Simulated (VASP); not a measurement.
Write the native input for VASP 6.6.1 that does the following.

| Property | Result |
| --- | --- |
| Task | single point |
| Functional | revPBE |
| Potentials or basis | VASP PAW PBE potentials, release 64 (Zr_sv) |
| Cutoff | 520 eV |
| k mesh | 13 × 13 × 4 |
| Occupations | fermi-dirac, width 0.1 eV |
| Spin | no spin polarisation |
| Dipole correction | no |
| Further INCAR settings | ALGO = Normal; EDIFF = 1e-06; NBANDS = 32 |

The structure of Zr lies in POSCAR:

```
Zr
1.0
    3.2846079021      0.0000000000      0.0000000000
   -1.6423039510      2.8445538847      0.0000000000
    0.0000000000      0.0000000000     10.6195461885
Zr
4
Direct
    1.0000000000      1.0000000000      0.0000000000
    0.0000000000      0.0000000000      0.5000000000
    0.3333333333      0.6666666667      0.2500000000
    0.6666666667      0.3333333333      0.7500000000
```

The input as run:

INCAR

```
SYSTEM = Zr
  PREC = Accurate
  ENCUT = 520
  EDIFF = 1E-6
  ISMEAR = -1
  SIGMA = 0.1
  LREAL = .FALSE.
  LASPH = .TRUE.
  NELM = 100
  ALGO = Normal
  ISIF = 2
  LWAVE = .FALSE.
  LCHARG = .TRUE.
  GGA = RE
  LELF = .TRUE.
  LVHAR = .TRUE.
  NBANDS = 32
```

KPOINTS

```
Automatic mesh
0
G
  13 13 4
  0 0 0
```

Potentials or basis: VASP PAW PBE potentials, release 64 (Zr_sv).

Launch:

```bash
$ cat potpaw_PBE.64/Zr_sv/POTCAR > POTCAR
$ mpirun -np 1 vasp_std > vasp.out
```

It gave:

- Pressure: -3.2 GPa
- Band gap on the k mesh: zero (bands 24 and 25 overlap by 1.30 eV)

Caveat: the cell stands under tension; the PAW data sets were made with another functional, which shifts forces and pressure a little.

Wall time 3 min on 1 thread of AMD EPYC 7R43 64-Core Processor (Zen 3), on a shared host, peak memory 0.25 GiB.
